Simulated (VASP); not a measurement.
# HfO2 in VASP: notebook, part 2 of 2

VASP 6.6.1. The steps go on from the part before.

**3. Single point, r2SCAN (strain +0.5%)**

POSCAR reads:

```
HfO2
1.0
    3.2482886094      0.0000000000      0.0000000000
   -1.6241443047      2.8131004546      0.0000000000
    0.0000000000      0.0000000000     29.2760023432
Hf O
1 2
Direct
    0.0000000000      0.0000000000      0.3074190217
    0.3333333333      0.6666666667      0.3399419250
    0.6666666667      0.3333333333      0.2748961184
```

INCAR.step1 reads:

```
SYSTEM = HfO2
PREC     = Accurate       ! precision mode
ENCUT    = 520            ! plane-wave cutoff, eV
ISMEAR   = 0              ! smearing method
SIGMA    = 0.01           ! smearing width, eV
LREAL    = .FALSE.        ! projectors in reciprocal space
LASPH    = .TRUE.         ! aspherical terms in the spheres
NELM     = 80             ! most SCF steps
LDIPOL   = .TRUE.       
IDIPOL   = 3            
DIPOL    = 0.5 0.5 0.307
NBANDS   = 18             ! bands
GGA      = PE             ! functional
ALGO     = Normal         ! electronic algorithm
EDIFF    = 1E-4           ! SCF threshold, eV
LWAVE    = .TRUE.         ! write WAVECAR
LCHARG   = .FALSE.        ! write CHGCAR
```

INCAR.step2 reads:

```
SYSTEM = HfO2
PREC     = Accurate       ! precision mode
ENCUT    = 520            ! plane-wave cutoff, eV
EDIFF    = 1E-6           ! SCF threshold, eV
ISMEAR   = 0              ! smearing method
SIGMA    = 0.01           ! smearing width, eV
LREAL    = .FALSE.        ! projectors in reciprocal space
LASPH    = .TRUE.         ! aspherical terms in the spheres
NELM     = 80             ! most SCF steps
ALGO     = Normal         ! electronic algorithm
ISIF     = 2              ! what is computed and relaxed
LWAVE    = .FALSE.        ! write WAVECAR
LCHARG   = .FALSE.        ! write CHGCAR
LDIPOL   = .TRUE.       
IDIPOL   = 3            
DIPOL    = 0.5 0.5 0.307
METAGGA  = R2SCAN         ! meta-GGA
LMIXTAU  = .TRUE.       
NBANDS   = 18             ! bands
ISTART   = 1
```

KPOINTS reads:

```
Automatic mesh
0
G
  12 12 1
  0 0 0
```

Potentials or basis: VASP PAW PBE potentials, release 64 (Hf_pv, O).

The run is started by

```console
> cat potpaw_PBE.64/Hf_pv/POTCAR potpaw_PBE.64/O/POTCAR > POTCAR
> cp INCAR.step1 INCAR
> mpirun -np 1 vasp_std > vasp.out
> cp INCAR.step2 INCAR
> mpirun -np 1 vasp_std > vasp.out
```

OUTCAR:

```text
SYSTEM = HfO2
   PREC = Accurate
   ENCUT = 520
   EDIFF = 1E-6
   ISMEAR = 0
   LREAL = .FALSE.
   LASPH = .TRUE.
   NELM = 80
   ISIF = 2
   METAGGA = R2SCAN
   ISTART = 1

 ion  position               nearest neighbor table
   1  0.000  0.000  0.307-   2 2.10   3 2.10   3 2.10   2 2.10   3 2.10   2 2.10
   2  0.333  0.667  0.340-   1 2.10   1 2.10   1 2.10
   3  0.667  0.333  0.275-   1 2.10   1 2.10   1 2.10

  LATTYP: Found a hexagonal cell.
 ALAT       =     3.2482886094
 C/A-ratio  =     9.0127466687

  Lattice vectors:

 A1 = (   3.2482886094,   0.0000000000,   0.0000000000)
 A2 = (  -1.6241443047,   2.8131004546,   0.0000000000)
 A3 = (   0.0000000000,   0.0000000000,  29.2760023432)

Analysis of symmetry for initial positions (statically):
=====================================================================
 Subroutine PRICEL returns:
 Original cell was already a primitive cell.

 Routine SETGRP: Setting up the symmetry group for a
 hexagonal supercell.

 Subroutine GETGRP returns: Found 12 space group operations
 (whereof  6 operations were pure point group operations)
 out of a pool of 24 trial point group operations.

The static configuration has the point symmetry C_3v.
 The point group associated with its full space group is D_3d.

Analysis of symmetry for dynamics (positions and initial velocities):
=====================================================================
 Subroutine PRICEL returns:
 Original cell was already a primitive cell.

 Routine SETGRP: Setting up the symmetry group for a
 hexagonal supercell.

 Subroutine GETGRP returns: Found 12 space group operations
 (whereof  6 operations were pure point group operations)
 out of a pool of 24 trial point group operations.

The dynamic configuration has the point symmetry C_3v.
 The point group associated with its full space group is D_3d.

 Subroutine INISYM returns: Found 12 space group operations
 (whereof  6 operations are pure point group operations),
 and found     1 'primitive' translations

----------------------------------------------------------------------------------------

                                     Primitive cell

  volume of cell :     267.5171

  direct lattice vectors                    reciprocal lattice vectors
     3.248288609  0.000000000  0.000000000     0.307854418  0.177739831  0.000000000
    -1.624144305  2.813100455  0.000000000     0.000000000  0.355479662  0.000000000
     0.000000000  0.000000000 29.276002343     0.000000000  0.000000000  0.034157669

  length of vectors
     3.248288609  3.248288609 29.276002343     0.355479662  0.355479662  0.034157669

  position of ions in fractional coordinates (direct lattice)
     0.000000000  0.000000000  0.307419022
     0.333333333  0.666666667  0.339941925
     0.666666667  0.333333333  0.274896118

  ion indices of the primitive-cell ions
   primitive index   ion index
                 1           1
                 2           2
[... 25 lines left out ...]

 Found     19 irreducible k-points:

 Following reciprocal coordinates:
            Coordinates               Weight
  0.000000  0.000000  0.000000      1.000000
  0.083333  0.000000  0.000000      6.000000
  0.166667  0.000000  0.000000      6.000000
  0.250000  0.000000  0.000000      6.000000
  0.333333  0.000000  0.000000      6.000000
  0.416667  0.000000  0.000000      6.000000
[... 11 lines left out ...]
  0.333333  0.250000  0.000000     12.000000
  0.333333  0.333333  0.000000      2.000000
   k-points           NKPTS =     19   k-points in BZ     NKDIM =     19   number of bands    NBANDS=     18
   number of dos      NEDOS =    301   number of ions     NIONS =      3
   total plane-waves  NPLWV = 129024
   dimension x,y,z NGX =    24 NGY =   24 NGZ =  224
   dimension x,y,z NGXF=    48 NGYF=   48 NGZF=  448
   ions per type =               1   2
   NGX,Y,Z   is equivalent  to a cutoff of  12.28, 12.28, 12.72 a.u.
   NGXF,Y,Z  is equivalent  to a cutoff of  24.57, 24.57, 25.44 a.u.
 SYSTEM =  HfO2
   PREC   = accura    normal or accurate (medium, high low for compatibility)
   ISTART =      1    job   : 0-new  1-cont  2-samecut
   ICHARG =      0    charge: 1-file 2-atom 10-const
   ISPIN  =      1    spin polarized calculation?
   LNONCOLLINEAR =      F non collinear calculations
   LSORBIT =      F    spin-orbit coupling
   LASPH  =      T    aspherical Exc in radial PAW
   ENCUT  =  520.0 eV  38.22 Ry    6.18 a.u.   6.04  6.04 54.43*2*pi/ulx,y,z
   NELM   =     80;   NELMIN=  2; NELMDL=  0     # of ELM steps
   EDIFF  = 0.1E-05   stopping-criterion for ELM
   LREAL  =      F    real-space projection
   EDIFFG = 0.1E-04   stopping-criterion for IOM
   NSW    =      0    number of steps for IOM
   IBRION =     -1    ionic relax: 0-MD 1-quasi-New 2-CG
   NFREE  =      0    steps in history (QN), initial steepest desc. (CG)
   ISIF   =      2    stress and relaxation
   ISYM   =      2    0-nonsym 1-usesym 2-fastsym
   POTIM  = 0.5000    time-step for ionic-motion
   TEBEG  =    0.0;   TEEND  =   0.0 temperature during run
   PSTRESS=    0.0 pullay stress
   NELECT =      22.0000    total number of electrons
   NUPDOWN=      -1.0000    fix difference up-down
   EMIN   =  10.00;   EMAX   =-10.00  energy-range for DOS
   EFERMI =   0.00;   METHOD = LEGACY
   ISMEAR =     0;   SIGMA  =   0.01  broadening in eV -4-tet -1-fermi 0-gaus
   EFERMI_NEDOS =   21; number of points for ismear=-14 and -15
   IALGO  =     38    algorithm
   IMIX   =      4    mixing-type and parameters
     AMIX     =   0.40;   BMIX     =  1.00
     AMIX_MAG =   1.60;   BMIX_MAG =  1.00
  volume/ion in A,a.u.               =      89.17       601.76
  Fermi-wavevector in a.u.,A,eV,Ry     =   0.711921  1.345336  6.895863  0.506832
  Thomas-Fermi vector in A             =   1.799160
   LORBIT       =      0    0 simple, 1 ext, 2 COOP (PROOUT), +10 PAW based schemes
   METAGGA = R2SCAN    functional components
   LHFCALC =     F    Hartree Fock is set to
   AEXX    =    0.0000 exact exchange contribution
   IVDW    =     0    specifies the selected vdW correction
   LEPSILON=     F    determine dielectric tensor
   LRPA    =     F    only Hartree local field effects (RPA)
 non-spin polarized calculation
 Gauss-broadening in eV      SIGMA  =   0.01
  energy-cutoff  :      520.00
  volume of cell :      267.52
 maximum number of plane-waves:      7284
   NGX = 13   NGY = 13   NGZ =109

 dipolmoment           0.000000      0.000000     -0.000000 electrons x Angstroem

 number of electron      22.0000010 magnetization

 dipolmoment           0.000000      0.000000      0.000000 electrons x Angstroem

 Free energy of the ion-electron system (eV)
  ---------------------------------------------------
  ext. energy  EPLUGINS =         0.00000000
  ---------------------------------------------------
  free energy    TOTEN  =       -67.88565409 eV

  energy without entropy =      -67.88565409  energy(sigma->0) =      -67.88565409

 E-fermi :  -6.7891     XC(G=0):  -1.8675

 val. band max:       -6.8563925146   @ k =   0.1667   0.1667   0.0000
 cond. band min:      -1.3759502674   @ k =   0.5000   0.0000   0.0000
 fundamental gap:      5.4804422473
 Fermi energy:        -6.7890747844

 k-point     1 :       0.0000    0.0000    0.0000
  band No.  band energies     occupation
      1     -36.8964      2.00000
      2     -36.3991      2.00000
      3     -36.3991      2.00000
      4     -24.9488      2.00000
      5     -23.0602      2.00000
      6     -10.5701      2.00000
[... 376 lines left out ...]
      5     -23.5997      2.00000
      6      -9.8363      2.00000
[... 10 lines left out ...]
     17       5.9348      0.00000
     18       6.7782      0.00000

------------------------ aborting loop because EDIFF is reached ----------------------------------------

 vacuum level on the upper side and lower side of the slab       (xc-potential included)         0.000        -0.000

  FORCE on cell =-STRESS in cart. coord.  units (eV):
  Direction    XX          YY          ZZ          XY          YZ          ZX
  --------------------------------------------------------------------------------------
  -------------------------------------------------------------------------------------
  Total       -1.4532337     -1.4532337     -0.4506227      0.0000000      0.0000000      0.0000000
  in kB       -8.7035097     -8.7035097     -2.6988085      0.0000000      0.0000000      0.0000000
  external PRESSURE =      -6.7019426 kB  Pullay stress =       0.0000000 kB

 VOLUME and BASIS-vectors are now :
 -----------------------------------------------------------------------------
  energy-cutoff  :      520.00
  volume of cell :      267.52
      direct lattice vectors                 reciprocal lattice vectors
     3.248288609  0.000000000  0.000000000     0.307854418  0.177739831  0.000000000
    -1.624144305  2.813100455  0.000000000     0.000000000  0.355479662  0.000000000
     0.000000000  0.000000000 29.276002343     0.000000000  0.000000000  0.034157669

 POSITION                                       TOTAL-FORCE (eV/Angst)
 -----------------------------------------------------------------------------------
      0.00000      0.00000      9.00000         0.000000     -0.000000      0.000000
     -0.00000      1.87540      9.95214         0.000000     -0.000000     -0.211531
      1.62414      0.93770      8.04786        -0.000000      0.000000      0.211531
 -----------------------------------------------------------------------------------
    total drift:                                0.000000      0.000000     -0.000046

  FREE ENERGIE OF THE ION-ELECTRON SYSTEM (eV)
  ---------------------------------------------------
  free  energy   TOTEN  =       -67.8856540865 eV

  energy  without entropy=      -67.8856540865  energy(sigma->0) =      -67.88565409

 vacuum level on the upper side and lower side of the slab         1.353         1.353
```

Run time: 6.4 min. Hardware: 1 thread of Intel Xeon Platinum 8488C (Sapphire Rapids), shared host; peak memory 0.45 GiB.

What came out:

```
Free energy            : -67.8857 eV
Largest force          : 0.212 eV/Å
Band gap on the k mesh : 5.48 eV (least direct gap 5.71 eV)
```

Forces on the atoms (eV/Å):
```
Hf   0.000  0.000  0.000
O    0.000  0.000 -0.212
O    0.000  0.000  0.212
```

Levels at points of the mesh, in eV from the valence-band top:
```
           k point  band 9  band 10  band 11  band 12  band 13  band 14
(0.00, 0.00, 0.00)   -0.65    -0.27    -0.27     5.69     5.69     6.23
(0.50, 0.00, 0.00)   -1.23    -1.06    -0.41     5.48     6.53     7.66
```

Caveat: the cell differs from its parent crystal (strain +0.5%); the PAW data sets were made with another functional, which shifts forces and pressure a little; spin-orbit coupling is left out, which moves the levels of the heavy elements.
